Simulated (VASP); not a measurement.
Here is a VASP 6.6.1 calculation.

The input INCAR:

```
ALGO = Normal
EDIFF = 1E-7
EDIFFG = -0.08
ENCUT = 600
GGA = PE
GGA_COMPAT = F
IBRION = 2
ISIF = 3
ISMEAR = 0
LASPH = T
LCHARG = F
LREAL = F
LWAVE = F
NELM = 120
NELMIN = 4
NSW = 36
PREC = Accurate
SIGMA = 0.15
```

Contents of KPOINTS:

```
k-points
0
Gamma
  3 3 2
```

File POSCAR:

```
BeCd2S3
1.0
    4.7751728500      0.0000000000      0.0000000000
   -2.3875864300      4.1354210000      0.0000000000
    0.0000000000      0.0000000000      6.4626117900
Be Cd S
1 2 3
Direct
    0.0000000000      0.0000000000      0.0000000000
    0.3333333300      0.6666666700      0.5000000000
    0.6666666700      0.3333333300      0.5000000000
    0.3333333300      0.6666666700      0.0000000000
    0.6666666700      0.3333333300      0.0000000000
    0.0000000000      0.0000000000      0.5000000000
```

Potentials or basis: VASP PAW PBE potentials, release 64 (Be, Cd, S).

The run is started by

```console
$ cat potpaw_PBE.64/Be/POTCAR potpaw_PBE.64/Cd/POTCAR potpaw_PBE.64/S/POTCAR > POTCAR
$ mpirun -np 1 vasp_std > vasp.out
```

**Question.** Estimate the band gap on the k mesh.

**Answer.** Zero (bands 22 and 23 overlap by 1.86 eV).

**Question.** Estimate the space group after relaxing (to 0.1 Å).

**Answer.** P6/mmm (No. 191).

**Question.** What does it give for the relaxed cell?

**Answer.** a = 5.067 Å, b = 5.067 Å, c = 5.022 Å, α = 90.00°, β = 90.00°, γ = 120.00°.

**Question.** What does it give for the relaxed volume?

**Answer.** 18.61 Å³/atom.

Final structure:
```cif
data_structure
_symmetry_space_group_name_H-M 'P 1'
_symmetry_Int_Tables_number 1
_cell_length_a 5.0668
_cell_length_b 5.0668
_cell_length_c 5.0216
_cell_angle_alpha 90.000
_cell_angle_beta 90.000
_cell_angle_gamma 120.000
_cell_volume 111.65
loop_
_atom_site_label
_atom_site_type_symbol
_atom_site_fract_x
_atom_site_fract_y
_atom_site_fract_z
_atom_site_occupancy
Be1 Be 0.00000 0.00000 0.00000 1
Cd1 Cd 0.33333 0.66667 0.50000 1
Cd2 Cd 0.66667 0.33333 0.50000 1
S1 S 0.33333 0.66667 0.00000 1
S2 S 0.66667 0.33333 0.00000 1
S3 S 0.00000 0.00000 0.50000 1
```

Caveat: the k points lie up to 0.63 Å⁻¹ apart in the final cell, too coarse for converged energies and pressures of a metal; a cell axis changed by over 15 % at a fixed basis, so the end point is rough.

Timing: the PBE cell relaxation behind this (6 atoms in its input) took 8.3 min (wall time) on one MPI rank of Intel Xeon (Emerald Rapids). The host was shared with other jobs, which can slow a run.
